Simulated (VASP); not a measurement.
A run of VASP 6.6.1 is set up as follows.

The input INCAR:

```
PREC     = Accurate       # precision mode
ENCUT    = 520            # plane-wave cutoff, eV
EDIFF    = 1E-7           # SCF threshold, eV
ISMEAR   = 0              # smearing method
SIGMA    = 0.1            # smearing width, eV
LREAL    = False          # projectors in reciprocal space
LASPH    = True           # aspherical terms in the spheres
NELM     = 60             # most SCF steps
ALGO     = Normal         # electronic algorithm
ISIF     = 2              # what is computed and relaxed
LWAVE    = False          # write WAVECAR
LCHARG   = True           # write CHGCAR
GGA      = PE             # functional
LELF     = True           # ELF
LVHAR    = True         
NBANDS   = 20             # bands
```

The input KPOINTS:

```
Automatic mesh
0
Gamma
  6 6 4
```

POSCAR

```
NaBI2
1.0
    4.3451264455      0.0000000000      0.0000000000
   -2.1725632227      3.7629898844      0.0000000000
    0.0000000000      0.0000000000      7.1356087753
Na B I
1 1 2
Direct
    0.0000000000      0.0000000000      0.0000000000
    0.0000000000      0.0000000000      0.5000000000
    0.3333333333      0.6666666667      0.2767414763
    0.6666666667      0.3333333333      0.7232585237
```

Potentials or basis: VASP PAW PBE potentials, release 64 (Na_pv, B, I).

The run is started by

```bash
$ cat potpaw_PBE.64/Na_pv/POTCAR potpaw_PBE.64/B/POTCAR potpaw_PBE.64/I/POTCAR > POTCAR
$ mpirun -np 1 vasp_std > vasp.out
```

(1) Predict the largest force.

(2) Estimate the pressure.

(3) Predict the band gap on the k mesh.

Results:

(1) 0.039 eV/Å.

(2) 0.0 GPa.

(3) 1.54 eV (least direct gap 1.85 eV).

Caveat: spin-orbit coupling is left out, which moves the levels of the heavy elements.

The PBE single point behind this (4 atoms in its input) took 41 s (wall time) on one MPI rank of Intel Xeon (Emerald Rapids). The host was shared with other jobs, which can slow a run.
